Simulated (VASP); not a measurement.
Input of a VASP 6.6.1 run:

File INCAR:

```
SYSTEM = RbCd
PREC = Accurate ; ENCUT = 520
EDIFF = 1E-6 ; ISMEAR = 0
SIGMA = 0.1 ; LREAL = .FALSE.
LASPH = .TRUE. ; NELM = 80
ALGO = Fast ; ISIF = 2
LWAVE = .FALSE. ; LCHARG = .FALSE.
GGA = PE ; NBANDS = 18
```

The input KPOINTS:

```
Automatic mesh
0
G
  12 12 12
  0 0 0
```

POSCAR

```
RbCd
1.0
    4.5496686870      0.0000000000      0.0000000000
    0.0000000000      4.5496686870      0.0000000000
    0.0000000000      0.0000000000      4.5496686870
Rb Cd
1 1
Direct
    0.5000000000      0.5000000000      0.5000000000
    0.0000000000      0.0000000000      0.0000000000
```

Potentials or basis: VASP PAW PBE potentials, release 64 (Rb_sv, Cd).

Command:

```bash
$ cat potpaw_PBE.64/Rb_sv/POTCAR potpaw_PBE.64/Cd/POTCAR > POTCAR
$ mpirun -np 1 vasp_std > vasp.out
```

Task: Predict the band gap on the k mesh.

Result: Zero (an odd number of electrons rules out a gap without spin polarisation).

Task: Estimate the pressure.

Result: 0.1 GPa.

Cost: the PBE single point behind this (2 atoms in its input) took 2.1 min of wall time on one MPI rank of Intel Xeon Platinum 8375C (Ice Lake). The host was shared with other jobs, which can slow a run.
